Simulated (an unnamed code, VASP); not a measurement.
**One calculation of TaSi2, two programs**

```
CELL_PARAMETERS angstrom
4.78000 0.00000 0.00000
-2.39000 4.13960 0.00000
0.00000 0.00000 28.75200
ATOMIC_POSITIONS crystal
Ta 0.50000 0.50000 0.34780
Ta 0.00000 0.50000 0.42390
Ta 0.50000 0.00000 0.50123
Ta 0.50000 0.50000 0.57718
Ta 0.00000 0.50000 0.65206
Si 0.16665 0.83335 0.34780
Si 0.83335 0.16665 0.34780
Si 0.66670 0.83335 0.42390
Si 0.33330 0.16665 0.42390
Si 0.84236 0.68148 0.50083
Si 0.15764 0.31852 0.50083
Si 0.15747 0.84213 0.57868
Si 0.84253 0.15787 0.57868
Si 0.65297 0.82243 0.65808
Si 0.34703 0.17757 0.65808
```

Alike in both runs: task single point; functional PBE; k mesh 15 × 15 × 1; occupations gaussian, width 0.1 eV; no spin polarisation.

```csv
,VASP,unnamed code
version,VASP 6.6.1,unnamed code
potentials or method,"VASP PAW PBE potentials, release 64 (Ta_pv, Si)","scalar-relativistic, plane waves, PAW"
plane-wave cutoff (eV),400,420
valence electrons in the cell,95,105
```

```csv
,VASP,unnamed code,unnamed code less VASP
gap on the k mesh at the Fermi level (eV),none,none,-
rms of the force components (eV/Å),0.274,0.274,0.0000
"work function, face that differs most (eV)",4.05,4.05,-0.002
```

A gap of «none» marks a metal or a gap that the smearing closes. VASP's potentials hold 95 valence electrons a cell and the unnamed code's 105, so a difference there can come from the potentials and not from the codes. The unnamed code's warnings: published levels not confirmed, xc potential rough in thin density.

Spin-orbit coupling is off throughout.

How long it took:

|  | VASP | unnamed code |
| --- | --- | --- |
| wall time | not given | 146 s |
| run on | 4 cores (one MPI rank each) | 2 threads |
| processor | virtual AMD Turin | AMD EPYC 9R45 (Zen 5) |
| launch command | `mpirun -np 4 vasp_std > vasp.out` | `dft run input.yaml --threads 2 --pin off --max-ram 4423MiB --backend cpu --events-out ev --progress --plain --runs-dir out` |

Each run was timed once on a shared host, so it is rough. A time includes anything else that the run computed. The unnamed code was a development build.
